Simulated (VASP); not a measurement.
Wanted: the native input for a VASP 6.6.1 run.

```
Task                   : single point
Functional             : PBE
Dispersion             : D3(BJ)
Potentials or basis    : VASP PAW PBE potentials, release 64 (Sb, Ga_d, O, C)
Cutoff                 : 520 eV
k mesh                 : 6 × 6 × 1
Occupations            : gaussian, width 0.1 eV
Spin                   : no spin polarisation
Dipole correction      : yes
Further INCAR settings : ALGO = Normal; EDIFF = 1e-06; NBANDS = 32
```

The structure of Ga2Sb2CO lies in POSCAR:

```
Ga2Sb2CO
1.0
    4.3343814647      0.0000000000      0.0000000000
   -2.1671907324      3.7536844581      0.0000000000
    0.0000000000      0.0000000000     23.6197422994
Sb Ga O C
2 2 1 1
Direct
    0.0000000000      0.0000000000      0.1693498578
    0.3333333333      0.6666666667      0.3259656336
    0.3333333333      0.6666666667      0.2068080104
    0.6666666667      0.3333333333      0.3585874135
    0.6666666667      1.2222222222      0.5025347927
    0.6666666667      1.2222222222      0.5512228768
```

One way to write it, as run:

INCAR

```
SYSTEM = Ga2Sb2CO
PREC = Accurate
ENCUT = 520
EDIFF = 1E-6
ISMEAR = 0
SIGMA = 0.1
LREAL = .FALSE.
LASPH = .TRUE.
NELM = 80
ALGO = Normal
ISIF = 2
LWAVE = .FALSE.
LCHARG = .FALSE.
LDIPOL = .TRUE.
IDIPOL = 3
DIPOL = 0.5 0.5 0.352
GGA = PE
IVDW = 12
NBANDS = 32
```

KPOINTS

```
regular mesh
0
G
  6 6 1
  0 0 0
```

Potentials or basis: VASP PAW PBE potentials, release 64 (Sb, Ga_d, O, C).

Command:

```sh
$ cat potpaw_PBE.64/Sb/POTCAR potpaw_PBE.64/Ga_d/POTCAR potpaw_PBE.64/O/POTCAR potpaw_PBE.64/C/POTCAR > POTCAR
$ mpirun -np 1 vasp_std > vasp.out
```

It gave:

```
Largest force              : 0.717 eV/Å
Band gap on the k mesh     : 0.06 eV (least direct gap 0.10 eV)
Dispersion energy per atom : -0.164 eV
```

Caveat: spin-orbit coupling is left out, which moves the levels of the heavy elements.

Run time: 8.8 min on 1 thread of Intel(R) Xeon(R) 6975P-C (Granite Rapids), with other jobs on the host, peak memory 0.63 GiB.
